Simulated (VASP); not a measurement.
**C: single point with PBE**

C:

```
C
1.0
     2.46658    0.00000    0.00000
     0.00000    4.27208    0.00000
     0.00000    0.00000    8.35699
C
8
Cartesian
  1.2333 2.8478 4.1785
  0.0000 3.5603 4.1785
  1.2333 0.7118 0.0000
  0.0000 1.4243 0.0000
  0.0000 2.8478 0.0000
  1.2333 3.5603 0.0000
  0.0000 0.7118 4.1785
  1.2333 1.4243 4.1785
```

This cell differs from its parent crystal: strain along c alone, the other axes held: -2.0 %, then relaxed in part.

| Property | Result |
| --- | --- |
| Program | VASP 6.6.1 |
| Task | single point |
| Functional | PBE |
| Potentials or basis | VASP PAW PBE potentials, release 64 (C) |
| Cutoff | 520 eV |
| k mesh | 14 × 8 × 4 |
| Occupations | gaussian, width 0.1 eV |
| Spin | no spin polarisation |

| Property | Result |
| --- | --- |
| Pressure | 0.4 GPa |

Stress tensor (GPa, compression positive):
```
0.71 0.00 0.00
0.00 0.35 0.00
0.00 0.00 0.07
```

It took 110 s on 1 thread of AMD EPYC 9R45 96-Core Processor (Zen 5), on a shared host, peak memory 0.27 GiB.

Caveat: the cell differs from its parent crystal (strain along c alone, the other axes held: -2.0 %, then relaxed in part); this functional lacks dispersion, which binds layers or chains, so the pressure and a relaxed spacing across them are unreliable.
